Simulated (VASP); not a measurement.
# Be2CdSe (P4/nmm) in VASP: single point with PBE

Aim: the single point of Be2CdSe with PBE.

Program: VASP 6.6.1. These are calculated values, not measurements. Logs are shortened: lines on timing, memory, paths and dates and some standing lists are left out, and cuts for length are marked.

**1. The cell of the first run**

It takes space group P4/nmm (No. 129, tetragonal). The conventional cell has a = 3.449 Å, b = 3.449 Å, c = 13.777 Å, α = 90.00°, β = 90.00°, γ = 90.00°. Be (site symmetry -4m2) has 4 Se at 2.22 Å and 4 Be at 2.44 Å within 2.9 Å. Be (site symmetry -4m2) has 4 Be at 2.44 Å and 4 Cd at 2.65 Å within 3.2 Å. Cd (site symmetry 4mm) has 4 Be at 2.65 Å and 4 Cd at 3.45 Å within 3.5 Å. Within 2.9 Å of Se (site symmetry 4mm) lie 4 Be at 2.22 Å.

**2. Single point, PBE**

INCAR reads:

```
SYSTEM = Be2CdSe
PREC = Accurate ; ENCUT = 600
EDIFF = 1E-6 ; ISMEAR = 0
SIGMA = 0.2 ; LREAL = .FALSE.
LASPH = .TRUE. ; NELM = 120
ALGO = Normal ; ISIF = 2
LWAVE = .FALSE. ; LCHARG = .TRUE.
GGA = PE ; LELF = .TRUE.
LVHAR = .TRUE. ; NBANDS = 32
GGA_COMPAT = .FALSE.
```

KPOINTS reads:

```
Automatic mesh
0
G
  4 4 2
  0 0 0
```

POSCAR reads:

```
Be2CdSe
1.0
    3.4489738527      0.0000000000      0.0000000000
    0.0000000000      3.4489738527      0.0000000000
    0.0000000000      0.0000000000     13.7769684300
Be Cd Se
4 2 2
Direct
    0.5000000000      0.5000000000      0.0000000000
    0.0000000000      0.0000000000      0.0000000000
    0.5000000000      0.5000000000      0.5000000000
    0.0000000000      0.0000000000      0.5000000000
    0.5000000000      0.0000000000      0.3541386023
    0.0000000000      0.5000000000      0.6458613977
    0.5000000000      0.0000000000      0.8985532646
    0.0000000000      0.5000000000      0.1014467354
```

Potentials or basis: VASP PAW PBE potentials, release 64 (Be, Cd, Se).

Run with:

```bash
> cat potpaw_PBE.64/Be/POTCAR potpaw_PBE.64/Cd/POTCAR potpaw_PBE.64/Se/POTCAR > POTCAR
> mpirun -np 1 vasp_std > vasp.out
```

OUTCAR:

```text
SYSTEM = Be2CdSe
   PREC = Accurate
   ENCUT = 600
   EDIFF = 1E-6
   ISMEAR = 0
   LREAL = .FALSE.
   LASPH = .TRUE.
   NELM = 120
   ISIF = 2
   GGA = PE

 ion  position               nearest neighbor table
   1  0.500  0.500  0.000-   7 2.22   8 2.22   7 2.22   8 2.22
   2  0.000  0.000  0.000-   7 2.22   8 2.22   8 2.22   7 2.22
   3  0.500  0.500  0.500-   5 2.65   6 2.65   5 2.65   6 2.65
   4  0.000  0.000  0.500-   5 2.65   6 2.65   6 2.65   5 2.65
   5  0.500  0.000  0.354-   3 2.65   4 2.65   3 2.65   4 2.65
   6  0.000  0.500  0.646-   3 2.65   4 2.65   4 2.65   3 2.65
   7  0.500  0.000  0.899-   1 2.22   2 2.22   1 2.22   2 2.22
   8  0.000  0.500  0.101-   1 2.22   2 2.22   2 2.22   1 2.22

  LATTYP: Found a simple tetragonal cell.
 ALAT       =     3.4489738527
 C/A-ratio  =     3.9945122864

  Lattice vectors:

 A1 = (   3.4489738527,   0.0000000000,   0.0000000000)
 A2 = (   0.0000000000,   3.4489738527,   0.0000000000)
 A3 = (   0.0000000000,   0.0000000000,  13.7769684300)

Analysis of symmetry for initial positions (statically):
=====================================================================
 Subroutine PRICEL returns:
 Original cell was already a primitive cell.

 Routine SETGRP: Setting up the symmetry group for a
 simple tetragonal supercell.

 Subroutine GETGRP returns: Found 16 space group operations
 (whereof  8 operations were pure point group operations)
 out of a pool of 16 trial point group operations.

The static configuration has the point symmetry D_2d.
 The point group associated with its full space group is D_4h.

Analysis of symmetry for dynamics (positions and initial velocities):
=====================================================================
 Subroutine PRICEL returns:
 Original cell was already a primitive cell.

 Routine SETGRP: Setting up the symmetry group for a
 simple tetragonal supercell.

 Subroutine GETGRP returns: Found 16 space group operations
 (whereof  8 operations were pure point group operations)
 out of a pool of 16 trial point group operations.

The dynamic configuration has the point symmetry D_2d.
 The point group associated with its full space group is D_4h.

 Subroutine INISYM returns: Found 16 space group operations
 (whereof  8 operations are pure point group operations),
 and found     1 'primitive' translations

----------------------------------------------------------------------------------------

                                     Primitive cell

  volume of cell :     163.8828

  direct lattice vectors                    reciprocal lattice vectors
     3.448973853  0.000000000  0.000000000     0.289941311  0.000000000  0.000000000
     0.000000000  3.448973853  0.000000000     0.000000000  0.289941311  0.000000000
     0.000000000  0.000000000 13.776968430     0.000000000  0.000000000  0.072584909

  length of vectors
     3.448973853  3.448973853 13.776968430     0.289941311  0.289941311  0.072584909

  position of ions in fractional coordinates (direct lattice)
     0.500000000  0.500000000  0.000000000
     0.000000000  0.000000000  0.000000000
     0.500000000  0.500000000  0.500000000
     0.000000000  0.000000000  0.500000000
     0.500000000  0.000000000  0.354138602
     0.000000000  0.500000000  0.645861398
     0.500000000  0.000000000  0.898553265
     0.000000000  0.500000000  0.101446735

  ion indices of the primitive-cell ions
   primitive index   ion index
                 1           1
                 2           2
                 3           3
                 4           4
                 5           5
                 6           6
                 7           7
                 8           8

----------------------------------------------------------------------------------------

 KPOINTS: Automatic mesh

Automatic generation of k-mesh.
 Grid dimensions read from file:
 generate k-points for:    4    4    2

 Generating k-lattice:

  Cartesian coordinates                     Fractional coordinates (reciprocal lattice)
     0.072485328  0.000000000  0.000000000     0.250000000  0.000000000  0.000000000
     0.000000000  0.072485328  0.000000000     0.000000000  0.250000000  0.000000000
     0.000000000  0.000000000  0.036292455     0.000000000  0.000000000  0.500000000

  Length of vectors
     0.072485328  0.072485328  0.036292455

  Shift w.r.t. Gamma in fractional coordinates (k-lattice)
     0.000000000  0.000000000  0.000000000

 Subroutine IBZKPT returns following result:
 ===========================================

 Found     12 irreducible k-points:

 Following reciprocal coordinates:
            Coordinates               Weight
  0.000000  0.000000  0.000000      1.000000
  0.250000  0.000000  0.000000      4.000000
  0.500000  0.000000  0.000000      2.000000
  0.250000  0.250000  0.000000      4.000000
  0.500000  0.250000  0.000000      4.000000
  0.500000  0.500000  0.000000      1.000000
  0.000000  0.000000  0.500000      1.000000
  0.250000  0.000000  0.500000      4.000000
  0.500000  0.000000  0.500000      2.000000
  0.250000  0.250000  0.500000      4.000000
  0.500000  0.250000  0.500000      4.000000
  0.500000  0.500000  0.500000      1.000000
   k-points           NKPTS =     12   k-points in BZ     NKDIM =     12   number of bands    NBANDS=     32
   number of dos      NEDOS =    301   number of ions     NIONS =      8
   total plane-waves  NPLWV =  87808
   dimension x,y,z NGX =    28 NGY =   28 NGZ =  112
   dimension x,y,z NGXF=    56 NGYF=   56 NGZF=  224
   ions per type =               4   2   2
   NGX,Y,Z   is equivalent  to a cutoff of  13.50, 13.50, 13.51 a.u.
   NGXF,Y,Z  is equivalent  to a cutoff of  26.99, 26.99, 27.03 a.u.
 SYSTEM =  Be2CdSe
   PREC   = accura    normal or accurate (medium, high low for compatibility)
   ISTART =      0    job   : 0-new  1-cont  2-samecut
   ICHARG =      2    charge: 1-file 2-atom 10-const
   ISPIN  =      1    spin polarized calculation?
   LNONCOLLINEAR =      F non collinear calculations
   LSORBIT =      F    spin-orbit coupling
   LASPH  =      T    aspherical Exc in radial PAW
   ENCUT  =  600.0 eV  44.10 Ry    6.64 a.u.   6.89  6.89 27.52*2*pi/ulx,y,z
   NELM   =    120;   NELMIN=  2; NELMDL= -5     # of ELM steps
   EDIFF  = 0.1E-05   stopping-criterion for ELM
   LREAL  =      F    real-space projection
   EDIFFG = 0.1E-04   stopping-criterion for IOM
   NSW    =      0    number of steps for IOM
   IBRION =     -1    ionic relax: 0-MD 1-quasi-New 2-CG
   NFREE  =      0    steps in history (QN), initial steepest desc. (CG)
   ISIF   =      2    stress and relaxation
   ISYM   =      2    0-nonsym 1-usesym 2-fastsym
   POTIM  = 0.5000    time-step for ionic-motion
   TEBEG  =    0.0;   TEEND  =   0.0 temperature during run
   PSTRESS=    0.0 pullay stress
   NELECT =      44.0000    total number of electrons
   NUPDOWN=      -1.0000    fix difference up-down
   EMIN   =  10.00;   EMAX   =-10.00  energy-range for DOS
   EFERMI =   0.00;   METHOD = LEGACY
   ISMEAR =     0;   SIGMA  =   0.20  broadening in eV -4-tet -1-fermi 0-gaus
   EFERMI_NEDOS =   21; number of points for ismear=-14 and -15
   IALGO  =     38    algorithm
   IMIX   =      4    mixing-type and parameters
     AMIX     =   0.40;   BMIX     =  1.00
     AMIX_MAG =   1.60;   BMIX_MAG =  1.00
  volume/ion in A,a.u.               =      20.49       138.24
  Fermi-wavevector in a.u.,A,eV,Ry     =   1.056123  1.995783 15.175886  1.115396
  Thomas-Fermi vector in A             =   2.191347
   LORBIT       =      0    0 simple, 1 ext, 2 COOP (PROOUT), +10 PAW based schemes
   GGA     = PE    functional components
   LHFCALC =     F    Hartree Fock is set to
   AEXX    =    0.0000 exact exchange contribution
   IVDW    =     0    specifies the selected vdW correction
   LEPSILON=     F    determine dielectric tensor
   LRPA    =     F    only Hartree local field effects (RPA)
 non-spin polarized calculation
 Gauss-broadening in eV      SIGMA  =   0.20
  energy-cutoff  :      600.00
  volume of cell :      163.88
 maximum number of plane-waves:      5502
 NGX is ok and might be reduce to    28
   NGX = 13   NGY = 13   NGZ = 55

 number of electron      44.0000007 magnetization

 Free energy of the ion-electron system (eV)
  ---------------------------------------------------
  ext. energy  EPLUGINS =         0.00000000
  ---------------------------------------------------
  free energy    TOTEN  =       -23.29376403 eV

  energy without entropy =      -23.27010831  energy(sigma->0) =      -23.28193617

 E-fermi :   2.4956     XC(G=0):  -8.8815

 val. band max:        2.1467568091   @ k =   0.2500   0.2500   0.0000
 cond. band min:       2.5879913889   @ k =   0.2500   0.2500   0.0000
 fundamental gap:      0.4412345798
 Fermi energy:         2.4955856534

 k-point     1 :       0.0000    0.0000    0.0000
  band No.  band energies     occupation
      1     -12.9626      2.00000
      2     -11.6961      2.00000
      3      -6.2396      2.00000
      4      -6.2356      2.00000
      5      -6.1884      2.00000
      6      -6.0770      2.00000
[... 24 lines left out ...]
     31       8.9578      0.00000
     32       9.1148      0.00000

 k-point     2 :       0.2500    0.0000    0.0000
  band No.  band energies     occupation
      1     -12.5277      2.00000
      2     -11.5003      2.00000
      3      -6.1974      2.00000
      4      -6.1450      2.00000
      5      -6.1030      2.00000
      6      -6.0880      2.00000
[... 24 lines left out ...]
     31       7.9859      0.00000
     32       8.4448      0.00000

 k-point     3 :       0.5000    0.0000    0.0000
  band No.  band energies     occupation
      1     -11.6557      2.00000
      2     -11.6557      2.00000
      3      -6.2288      2.00000
      4      -6.2288      2.00000
      5      -6.1028      2.00000
      6      -6.1028      2.00000
[... 24 lines left out ...]
     31       7.4540      0.00000
     32       7.4540      0.00000

 k-point     4 :       0.2500    0.2500    0.0000
  band No.  band energies     occupation
      1     -12.1174      2.00000
      2     -11.2873      2.00000
      3      -6.1557      2.00000
      4      -6.0578      2.00000
      5      -6.0552      2.00000
      6      -5.9970      2.00000
[... 24 lines left out ...]
     31       8.5147      0.00000
     32       8.6938      0.00000

 k-point     5 :       0.5000    0.2500    0.0000
  band No.  band energies     occupation
      1     -11.3425      2.00000
      2     -11.3425      2.00000
      3      -6.1830      2.00000
      4      -6.1830      2.00000
      5      -6.0037      2.00000
      6      -6.0037      2.00000
[... 24 lines left out ...]
     31       7.8252      0.00000
     32       7.8252      0.00000

 k-point     6 :       0.5000    0.5000    0.0000
  band No.  band energies     occupation
      1     -10.9680      2.00000
      2     -10.9680      2.00000
      3      -6.1520      2.00000
      4      -6.1520      2.00000
      5      -6.0871      2.00000
      6      -6.0871      2.00000
[... 24 lines left out ...]
     31       7.9804      0.00000
     32       7.9804      0.00000

 k-point     7 :       0.0000    0.0000    0.5000
  band No.  band energies     occupation
      1     -12.9626      2.00000
      2     -11.6961      2.00000
      3      -6.2396      2.00000
      4      -6.2356      2.00000
      5      -6.1872      2.00000
      6      -6.0775      2.00000
[... 24 lines left out ...]
     31       8.5399      0.00000
     32       8.9579      0.00000

 k-point     8 :       0.2500    0.0000    0.5000
  band No.  band energies     occupation
      1     -12.5276      2.00000
      2     -11.5003      2.00000
      3      -6.1975      2.00000
      4      -6.1451      2.00000
      5      -6.1030      2.00000
      6      -6.0889      2.00000
[... 24 lines left out ...]
     31       8.6267      0.00000
     32       8.6906      0.00000

 k-point     9 :       0.5000    0.0000    0.5000
  band No.  band energies     occupation
      1     -11.6557      2.00000
      2     -11.6557      2.00000
      3      -6.2281      2.00000
      4      -6.2281      2.00000
      5      -6.1030      2.00000
      6      -6.1030      2.00000
[... 24 lines left out ...]
     31       7.0046      0.00000
     32       7.0047      0.00000

 k-point    10 :       0.2500    0.2500    0.5000
  band No.  band energies     occupation
      1     -12.1174      2.00000
      2     -11.2873      2.00000
      3      -6.1556      2.00000
      4      -6.0580      2.00000
      5      -6.0551      2.00000
      6      -5.9970      2.00000
[... 24 lines left out ...]
     31       8.0114      0.00000
     32       8.6499      0.00000

 k-point    11 :       0.5000    0.2500    0.5000
  band No.  band energies     occupation
      1     -11.3425      2.00000
      2     -11.3425      2.00000
      3      -6.1829      2.00000
      4      -6.1829      2.00000
      5      -6.0038      2.00000
      6      -6.0038      2.00000
[... 24 lines left out ...]
     31       7.8739      0.00000
     32       7.8739      0.00000

 k-point    12 :       0.5000    0.5000    0.5000
  band No.  band energies     occupation
      1     -10.9680      2.00000
      2     -10.9680      2.00000
      3      -6.1519      2.00000
      4      -6.1519      2.00000
      5      -6.0872      2.00000
      6      -6.0872      2.00000
[... 24 lines left out ...]
     31       7.2508      0.00000
     32       7.2508      0.00000

------------------------ aborting loop because EDIFF is reached ----------------------------------------

  FORCE on cell =-STRESS in cart. coord.  units (eV):
  Direction    XX          YY          ZZ          XY          YZ          ZX
  --------------------------------------------------------------------------------------
  -------------------------------------------------------------------------------------
  Total        0.1329410      0.1329410      0.9519078      0.0000000     -0.0000000      0.0000000
  in kB        1.2996789      1.2996789      9.3061917      0.0000000     -0.0000000      0.0000000
  external PRESSURE =       3.9685165 kB  Pullay stress =       0.0000000 kB

 VOLUME and BASIS-vectors are now :
 -----------------------------------------------------------------------------
  energy-cutoff  :      600.00
  volume of cell :      163.88
      direct lattice vectors                 reciprocal lattice vectors
     3.448973853  0.000000000  0.000000000     0.289941311  0.000000000  0.000000000
     0.000000000  3.448973853  0.000000000     0.000000000  0.289941311  0.000000000
     0.000000000  0.000000000 13.776968430     0.000000000  0.000000000  0.072584909

 POSITION                                       TOTAL-FORCE (eV/Angst)
 -----------------------------------------------------------------------------------
      1.72449      1.72449      0.00000         0.000000     -0.000000      0.000000
      0.00000      0.00000      0.00000         0.000000      0.000000      0.000000
      1.72449      1.72449      6.88848         0.000000     -0.000000      0.000000
      0.00000      0.00000      6.88848         0.000000      0.000000      0.000000
      1.72449      0.00000      4.87896         0.000000      0.000000      0.027415
      0.00000      1.72449      8.89801        -0.000000      0.000000     -0.027415
      1.72449      0.00000     12.37934        -0.000000     -0.000000     -0.058039
      0.00000      1.72449      1.39763         0.000000      0.000000      0.058039
 -----------------------------------------------------------------------------------
    total drift:                                0.000000     -0.000000      0.000000

  FREE ENERGIE OF THE ION-ELECTRON SYSTEM (eV)
  ---------------------------------------------------
  free  energy   TOTEN  =       -23.2937640291 eV

  energy  without entropy=      -23.2701083087  energy(sigma->0) =      -23.28193617
```

Run time: 83 s. Hardware: 1 thread of Intel Xeon (Emerald Rapids), shared host; peak memory 0.32 GiB.

What came out:

- Free energy: -23.2938 eV
- Pressure: 0.4 GPa
- Largest force: 0.058 eV/Å
- Band gap on the k mesh: zero (bands 22 and 23 overlap by 0.74 eV)

Forces in eV/Å, atoms in the order of the input:
```
Be   0.000  0.000  0.000
Be   0.000  0.000  0.000
Be   0.000  0.000  0.000
Be   0.000  0.000  0.000
Cd   0.000  0.000  0.027
Cd   0.000  0.000 -0.027
Se   0.000  0.000 -0.058
Se   0.000  0.000  0.058
```

Caveat: the k points lie up to 0.46 Å⁻¹ apart, too coarse for converged energies and pressures of a metal; semilocal functionals underestimate gaps, and a narrow one can read as zero.

The gap in the log of VASP goes by the Fermi energy; the results here count the filled bands.